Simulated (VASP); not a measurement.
# TiC (Fm-3m) in VASP: further runs, part 2 of 2

VASP 6.6.1. The steps go on from the part before.

### Step 4. Single point, LDA

This run uses another cell than the first one, of 8.85 Å³/atom.

INCAR

```
PREC     = Accurate       # precision mode
ENCUT    = 600            # plane-wave cutoff, eV
EDIFF    = 1E-6           # SCF threshold, eV
ISMEAR   = -1             # smearing method
SIGMA    = 0.1            # smearing width, eV
LREAL    = F              # projectors in reciprocal space
LASPH    = T              # aspherical terms in the spheres
NELM     = 120            # most SCF steps
ALGO     = Normal         # electronic algorithm
ISIF     = 2              # what is computed and relaxed
LWAVE    = F              # write WAVECAR
LCHARG   = F              # write CHGCAR
NBANDS   = 15             # bands
GGA_COMPAT= F
```

KPOINTS

```
regular mesh
0
Gamma
  11 11 11
```

POSCAR

```
TiC
1.0
    0.0000000000      2.0681485654      2.0681485654
    2.0681485654      0.0000000000      2.0681485654
    2.0681485654      2.0681485654      0.0000000000
Ti C
1 1
Direct
    0.0000000000      0.0000000000      0.0000000000
    0.5000000000      0.5000000000      0.5000000000
```

Potentials or basis: VASP PAW LDA potentials, release 64 (Ti_sv, C).

Run with:

```bash
cat potpaw_LDA.64/Ti_sv/POTCAR potpaw_LDA.64/C/POTCAR > POTCAR
mpirun -np 1 vasp_std > vasp.out
```

OUTCAR:

```text
PREC = Accurate
   ENCUT = 600
   EDIFF = 1E-6
   ISMEAR = -1
   LREAL = F
   LASPH = T
   NELM = 120
   ISIF = 2

 ion  position               nearest neighbor table
   1  0.000  0.000  0.000-   2 2.07   2 2.07   2 2.07   2 2.07   2 2.07   2 2.07
   2  0.500  0.500  0.500-   1 2.07   1 2.07   1 2.07   1 2.07   1 2.07   1 2.07

  LATTYP: Found a face centered cubic cell.
 ALAT       =     4.1362971308

  Lattice vectors:

 A1 = (   0.0000000000,   2.0681485654,   2.0681485654)
 A2 = (   2.0681485654,   0.0000000000,   2.0681485654)
 A3 = (   2.0681485654,   2.0681485654,   0.0000000000)

Analysis of symmetry for initial positions (statically):
=====================================================================
 Subroutine PRICEL returns:
 Original cell was already a primitive cell.

 Routine SETGRP: Setting up the symmetry group for a
 face centered cubic supercell.

 Subroutine GETGRP returns: Found 48 space group operations
 (whereof 48 operations were pure point group operations)
 out of a pool of 48 trial point group operations.

The static configuration has the point symmetry O_h .

Analysis of symmetry for dynamics (positions and initial velocities):
=====================================================================
 Subroutine PRICEL returns:
 Original cell was already a primitive cell.

 Routine SETGRP: Setting up the symmetry group for a
 face centered cubic supercell.

 Subroutine GETGRP returns: Found 48 space group operations
 (whereof 48 operations were pure point group operations)
 out of a pool of 48 trial point group operations.

The dynamic configuration has the point symmetry O_h .

 Subroutine INISYM returns: Found 48 space group operations
 (whereof 48 operations are pure point group operations),
 and found     1 'primitive' translations

----------------------------------------------------------------------------------------

                                     Primitive cell

  volume of cell :      17.6919

  direct lattice vectors                    reciprocal lattice vectors
     0.000000000  2.068148565  2.068148565    -0.241762129  0.241762129  0.241762129
     2.068148565  0.000000000  2.068148565     0.241762129 -0.241762129  0.241762129
     2.068148565  2.068148565  0.000000000     0.241762129  0.241762129 -0.241762129

  length of vectors
     2.924803750  2.924803750  2.924803750     0.418744291  0.418744291  0.418744291

  position of ions in fractional coordinates (direct lattice)
     0.000000000  0.000000000  0.000000000
     0.500000000  0.500000000  0.500000000

  ion indices of the primitive-cell ions
   primitive index   ion index
                 1           1
                 2           2

----------------------------------------------------------------------------------------

 KPOINTS: regular mesh

Automatic generation of k-mesh.
 Grid dimensions read from file:
 generate k-points for:   11   11   11

 Generating k-lattice:

  Cartesian coordinates                     Fractional coordinates (reciprocal lattice)
    -0.021978375  0.021978375  0.021978375     0.090909091  0.000000000  0.000000000
     0.021978375 -0.021978375  0.021978375     0.000000000  0.090909091  0.000000000
[... 39 lines left out ...]
 [... further k-points ...]
   k-points           NKPTS =     56   k-points in BZ     NKDIM =     56   number of bands    NBANDS=     15
   number of dos      NEDOS =    301   number of ions     NIONS =      2
   total plane-waves  NPLWV =  13824
   dimension x,y,z NGX =    24 NGY =   24 NGZ =   24
   dimension x,y,z NGXF=    48 NGYF=   48 NGZF=   48
   ions per type =               1   1
   NGX,Y,Z   is equivalent  to a cutoff of  13.64, 13.64, 13.64 a.u.
   NGXF,Y,Z  is equivalent  to a cutoff of  27.28, 27.28, 27.28 a.u.
 SYSTEM =  unknown system
   PREC   = accura    normal or accurate (medium, high low for compatibility)
   ISTART =      0    job   : 0-new  1-cont  2-samecut
   ICHARG =      2    charge: 1-file 2-atom 10-const
   ISPIN  =      1    spin polarized calculation?
   LNONCOLLINEAR =      F non collinear calculations
   LSORBIT =      F    spin-orbit coupling
   LASPH  =      T    aspherical Exc in radial PAW
   ENCUT  =  600.0 eV  44.10 Ry    6.64 a.u.   5.84  5.84  5.84*2*pi/ulx,y,z
   NELM   =    120;   NELMIN=  2; NELMDL= -5     # of ELM steps
   EDIFF  = 0.1E-05   stopping-criterion for ELM
   LREAL  =      F    real-space projection
   EDIFFG = 0.1E-04   stopping-criterion for IOM
   NSW    =      0    number of steps for IOM
   IBRION =     -1    ionic relax: 0-MD 1-quasi-New 2-CG
   NFREE  =      0    steps in history (QN), initial steepest desc. (CG)
   ISIF   =      2    stress and relaxation
   ISYM   =      2    0-nonsym 1-usesym 2-fastsym
   POTIM  = 0.5000    time-step for ionic-motion
   TEBEG  =    0.0;   TEEND  =   0.0 temperature during run
   PSTRESS=    0.0 pullay stress
   NELECT =      16.0000    total number of electrons
   NUPDOWN=      -1.0000    fix difference up-down
   EMIN   =  10.00;   EMAX   =-10.00  energy-range for DOS
   EFERMI =   0.00;   METHOD = LEGACY
   ISMEAR =    -1;   SIGMA  =   0.10  broadening in eV -4-tet -1-fermi 0-gaus
   EFERMI_NEDOS =   21; number of points for ismear=-14 and -15
   IALGO  =     38    algorithm
   IMIX   =      4    mixing-type and parameters
     AMIX     =   0.40;   BMIX     =  1.00
     AMIX_MAG =   1.60;   BMIX_MAG =  1.00
  volume/ion in A,a.u.               =       8.85        59.70
  Fermi-wavevector in a.u.,A,eV,Ry     =   1.583154  2.991727 34.101313  2.506376
  Thomas-Fermi vector in A             =   2.682968
   LORBIT       =      0    0 simple, 1 ext, 2 COOP (PROOUT), +10 PAW based schemes
   GGA     = CA    functional components
   LHFCALC =     F    Hartree Fock is set to
   AEXX    =    0.0000 exact exchange contribution
   IVDW    =     0    specifies the selected vdW correction
   LEPSILON=     F    determine dielectric tensor
   LRPA    =     F    only Hartree local field effects (RPA)
 non-spin polarized calculation
  energy-cutoff  :      600.00
  volume of cell :       17.69
 maximum number of plane-waves:       609
   NGX = 11   NGY = 11   NGZ = 11

 number of electron      16.0000000 magnetization

 Free energy of the ion-electron system (eV)
  ---------------------------------------------------
  ext. energy  EPLUGINS =         0.00000000
  ---------------------------------------------------
  free energy    TOTEN  =       -20.39221803 eV

  energy without entropy =      -20.38255579  energy(sigma->0) =      -20.38738691

 E-fermi :  10.9885     XC(G=0): -13.7017

 val. band max:       10.7566558208   @ k =   0.3636   0.3636   0.0000
 cond. band min:      11.0475834948   @ k =   0.4545   0.4545   0.0000
 fundamental gap:      0.2909276741
 Fermi energy:        10.9884985008

 k-point     1 :       0.0000    0.0000    0.0000
  band No.  band energies     occupation
      1     -44.5409      2.00000
      2     -20.8422      2.00000
      3     -20.8422      2.00000
      4     -20.8422      2.00000
      5      -1.8650      2.00000
      6      11.6221      0.00354
      7      11.6221      0.00354
      8      11.6221      0.00354
      9      12.8280      0.00000
     10      12.8280      0.00000
     11      12.8280      0.00000
     12      12.9703      0.00000
     13      12.9703      0.00000
     14      23.7290      0.00000
[... 401 lines left out ...]
      2     -21.3103      2.00000
      3     -21.0241      2.00000
      4     -20.8715      2.00000
      5       0.1777      2.00000
      6       7.3709      2.00000
      7       8.4290      2.00000
      8       8.7282      2.00000
      9      12.6641      0.00000
     10      14.0980      0.00000
     11      15.0533      0.00000
     12      16.2412      0.00000
     13      19.4318      0.00000
     14      24.3656      0.00000
     15      25.7288      0.00000

 [... further k-points ...]

------------------------ aborting loop because EDIFF is reached ----------------------------------------

  FORCE on cell =-STRESS in cart. coord.  units (eV):
  Direction    XX          YY          ZZ          XY          YZ          ZX
  --------------------------------------------------------------------------------------
  -------------------------------------------------------------------------------------
  Total        3.3723820      3.3723820      3.3723820     -0.0000000      0.0000000     -0.0000000
  in kB      305.4021889    305.4021889    305.4021889     -0.0000000      0.0000000     -0.0000000
  external PRESSURE =     305.4021889 kB  Pullay stress =       0.0000000 kB

 VOLUME and BASIS-vectors are now :
 -----------------------------------------------------------------------------
  energy-cutoff  :      600.00
  volume of cell :       17.69
      direct lattice vectors                 reciprocal lattice vectors
     0.000000000  2.068148565  2.068148565    -0.241762129  0.241762129  0.241762129
     2.068148565  0.000000000  2.068148565     0.241762129 -0.241762129  0.241762129
     2.068148565  2.068148565  0.000000000     0.241762129  0.241762129 -0.241762129

 POSITION                                       TOTAL-FORCE (eV/Angst)
 -----------------------------------------------------------------------------------
      0.00000      0.00000      0.00000        -0.000000     -0.000000     -0.000000
      2.06815      2.06815      2.06815         0.000000      0.000000      0.000000
 -----------------------------------------------------------------------------------
    total drift:                                0.000000     -0.000000     -0.000000

  FREE ENERGIE OF THE ION-ELECTRON SYSTEM (eV)
  ---------------------------------------------------
  free  energy   TOTEN  =       -20.3922180280 eV

  energy  without entropy=      -20.3825557924  energy(sigma->0) =      -20.38738691
```

Run time: 16 s. Hardware: 1 thread of Intel Xeon 8481C, shared host; peak memory 0.14 GiB.

Results:

```
Free energy            : -20.3922 eV
Pressure               : 30.5 GPa
Band gap on the k mesh : zero (bands 8 and 9 overlap by 1.09 eV)
```

Caveat: the cell stands under pressure.

### Step 5. The runs side by side

```csv
task,cell,gap on the mesh (eV),pressure (GPa)
single point,"a = 2.951 Å, angles 60.0°, 2 atoms",none,20.6
relaxation of cell and atoms,"relaxed to 20 GPa from a = 3.054 Å, angles 60.0°, 2 atoms",none,20.0
single point,"a = 2.925 Å, angles 60.0°, 2 atoms",none,30.5
```

Alike in all rows: level LDA; potentials or basis VASP PAW LDA potentials, release 64 (Ti_sv, C); no spin polarisation; k mesh 11 × 11 × 11; cutoff (eV) 600; smearing fermi-dirac 0.1 eV.

Caveats: the cell stands under pressure (at least some runs); the cell is relaxed towards a set pressure, so the run minimises the enthalpy, not the energy (at least some runs).

Absolute energies hang on the potentials; compare differences alone.

The gap in the log of VASP goes by the Fermi energy; the results here count the filled bands.